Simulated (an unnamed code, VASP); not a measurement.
## One calculation of SiO2, two programs

The input INCAR:

```
SYSTEM = SiO2
PREC = Accurate
ENCUT = 520
EDIFF = 1E-8
ISMEAR = -1
SIGMA = 0.02
LREAL = Auto
LASPH = .True.
NELM = 100
ALGO = Normal
ISIF = 2
LWAVE = .False.
LCHARG = .False.
GGA = PE
LEFG = .True.
NBANDS = 120
```

The input KPOINTS:

```
Automatic mesh
0
Gamma
  3 3 3
  0 0 0
```

The input POSCAR:

```
SiO2
1.0
    6.7984988707      3.9251151531      4.9453227949
   -6.7984988707      3.9251151531      4.9453227949
    0.0000000000     -7.8502303062      4.9453227949
Si O
12 24
Direct
    0.3342762193      0.1054204825      0.8752381862
    0.1054204825      0.8752381862      0.3342762193
    0.8752381862      0.3342762193      0.1054204825
    0.1247618138      0.8945795175      0.6657237807
    0.8945795175      0.6657237807      0.1247618138
    0.6657237807      0.1247618138      0.8945795175
    0.6657237807      0.8945795175      0.1247618138
    0.8945795175      0.1247618138      0.6657237807
    0.1247618138      0.6657237807      0.8945795175
    0.8752381862      0.1054204825      0.3342762193
    0.1054204825      0.3342762193      0.8752381862
    0.3342762193      0.8752381862      0.1054204825
    0.2631181805      0.0000000000      0.7368818195
    0.0000000000      0.7368818195      0.2631181805
    0.7368818195      0.2631181805      0.0000000000
    0.7368818195      0.0000000000      0.2631181805
    0.0000000000      0.2631181805      0.7368818195
    0.2631181805      0.7368818195      0.0000000000
    0.6744800195      0.9761431857      0.9761431857
    0.9761431857      0.9761431857      0.6744800195
    0.9761431857      0.6744800195      0.9761431857
    0.0238568143      0.0238568143      0.3255199805
    0.0238568143      0.3255199805      0.0238568143
    0.3255199805      0.0238568143      0.0238568143
    0.2518120148      0.8933184751      0.2518120148
    0.2518120148      0.2518120148      0.8933184751
    0.8933184751      0.2518120148      0.2518120148
    0.1066815249      0.7481879852      0.7481879852
    0.7481879852      0.1066815249      0.7481879852
    0.7481879852      0.7481879852      0.1066815249
    0.5000000000      0.8469655168      0.1530344832
    0.1530344832      0.5000000000      0.8469655168
    0.8469655168      0.1530344832      0.5000000000
    0.5000000000      0.1530344832      0.8469655168
    0.8469655168      0.5000000000      0.1530344832
    0.1530344832      0.8469655168      0.5000000000
```

Input for the unnamed code:

```yaml
crystal:
  lattice:
    - [6.7984988707, 3.9251151531, 4.9453227949]
    - [-6.7984988707, 3.9251151531, 4.9453227949]
    - [0.0, -7.8502303062, 4.9453227949]
  atoms:
    - { symbol: Si, position: [0.3342762193, 0.1054204825, 0.8752381862] }
    - { symbol: Si, position: [0.1054204825, 0.8752381862, 0.3342762193] }
    - { symbol: Si, position: [0.8752381862, 0.3342762193, 0.1054204825] }
    - { symbol: Si, position: [0.1247618138, 0.8945795175, 0.6657237807] }
    - { symbol: Si, position: [0.8945795175, 0.6657237807, 0.1247618138] }
    - { symbol: Si, position: [0.6657237807, 0.1247618138, 0.8945795175] }
    - { symbol: Si, position: [0.6657237807, 0.8945795175, 0.1247618138] }
    - { symbol: Si, position: [0.8945795175, 0.1247618138, 0.6657237807] }
    - { symbol: Si, position: [0.1247618138, 0.6657237807, 0.8945795175] }
    - { symbol: Si, position: [0.8752381862, 0.1054204825, 0.3342762193] }
    - { symbol: Si, position: [0.1054204825, 0.3342762193, 0.8752381862] }
    - { symbol: Si, position: [0.3342762193, 0.8752381862, 0.1054204825] }
    - { symbol: O, position: [0.2631181805, 0.0, 0.7368818195] }
    - { symbol: O, position: [0.0, 0.7368818195, 0.2631181805] }
    - { symbol: O, position: [0.7368818195, 0.2631181805, 0.0] }
    - { symbol: O, position: [0.7368818195, 0.0, 0.2631181805] }
    - { symbol: O, position: [0.0, 0.2631181805, 0.7368818195] }
    - { symbol: O, position: [0.2631181805, 0.7368818195, 0.0] }
    - { symbol: O, position: [0.6744800195, 0.9761431857, 0.9761431857] }
    - { symbol: O, position: [0.9761431857, 0.9761431857, 0.6744800195] }
    - { symbol: O, position: [0.9761431857, 0.6744800195, 0.9761431857] }
    - { symbol: O, position: [0.0238568143, 0.0238568143, 0.3255199805] }
    - { symbol: O, position: [0.0238568143, 0.3255199805, 0.0238568143] }
    - { symbol: O, position: [0.3255199805, 0.0238568143, 0.0238568143] }
    - { symbol: O, position: [0.2518120148, 0.8933184751, 0.2518120148] }
    - { symbol: O, position: [0.2518120148, 0.2518120148, 0.8933184751] }
    - { symbol: O, position: [0.8933184751, 0.2518120148, 0.2518120148] }
    - { symbol: O, position: [0.1066815249, 0.7481879852, 0.7481879852] }
    - { symbol: O, position: [0.7481879852, 0.1066815249, 0.7481879852] }
    - { symbol: O, position: [0.7481879852, 0.7481879852, 0.1066815249] }
    - { symbol: O, position: [0.5, 0.8469655168, 0.1530344832] }
    - { symbol: O, position: [0.1530344832, 0.5, 0.8469655168] }
    - { symbol: O, position: [0.8469655168, 0.1530344832, 0.5] }
    - { symbol: O, position: [0.5, 0.1530344832, 0.8469655168] }
    - { symbol: O, position: [0.8469655168, 0.5, 0.1530344832] }
    - { symbol: O, position: [0.1530344832, 0.8469655168, 0.5] }
kpoints:
  mp_grid: { grid: [3, 3, 3] }
scf:
  occupations: { method: fermi_dirac, width: 0.02 }
  convergence: { dr2_threshold: 1.0e-09 }
hamiltonian:
  xc: pbe
  pseudopotentials: { kind: paw }
output:
  forces: true
  stress: true
  populations: true
  efg: { quadrupole_moments_barn: { O: -0.02558 }, contact_densities: true }
  write_density: true
  write_potential: true
  elf: true
  volumetric_format: npy
```

Alike in both runs: task electric field gradients; functional PBE; k mesh 3 × 3 × 3; occupations fermi-dirac, width 0.02 eV; no spin polarisation.

```csv
,VASP,unnamed code
version,VASP 6.6.1,unnamed code
potentials or method,"VASP PAW PBE potentials, release 64 (Si, O)","plane-wave PAW, scalar-relativistic"
plane-wave cutoff (eV),520,420
valence electrons in the cell,192,192
```

|  | VASP | unnamed code | unnamed code less VASP |
| --- | --- | --- | --- |
| gap on the k mesh at the Fermi level (eV) | 5.78 | 5.78 | +0.006 |
| pressure (GPa) | 1.6 | 1.5 | -0.09 |
| traceless stress, the component that is largest in VASP (GPa) | -0.25 | -0.26 | -0.006 |
| rms of the force components (eV/Å) | 0.017 | 0.004 | -0.0133 |
| size of Vzz on the site where it differs most (V/Å²) | 91.3 | 95.9 | +4.60 |

Atom by atom the forces differ by 0.016 eV/Å (rms over components). The functional is the same, so the differences come from potentials, cutoffs and numerics. The unnamed code's warnings: xc potential rough in thin density.

Run times:

|  | unnamed code | VASP |
| --- | --- | --- |
| wall time | 21 s | not given |
| run on | 4 threads | 1 core |
| processor | Arm Neoverse V2 | Intel Xeon Platinum 8259CL (Skylake/Cascade Lake) |
| launch command | `dft run input.yaml --threads 4 --pin off --max-ram 8192MiB --backend cpu --events-out ev --progress --plain --runs-dir out` | `mpirun -np 1 vasp_std > vasp.out` |

Each run was timed once on a host shared with other jobs, which can slow it. A run may also have computed things that aren't shown. The unnamed code was a development build.
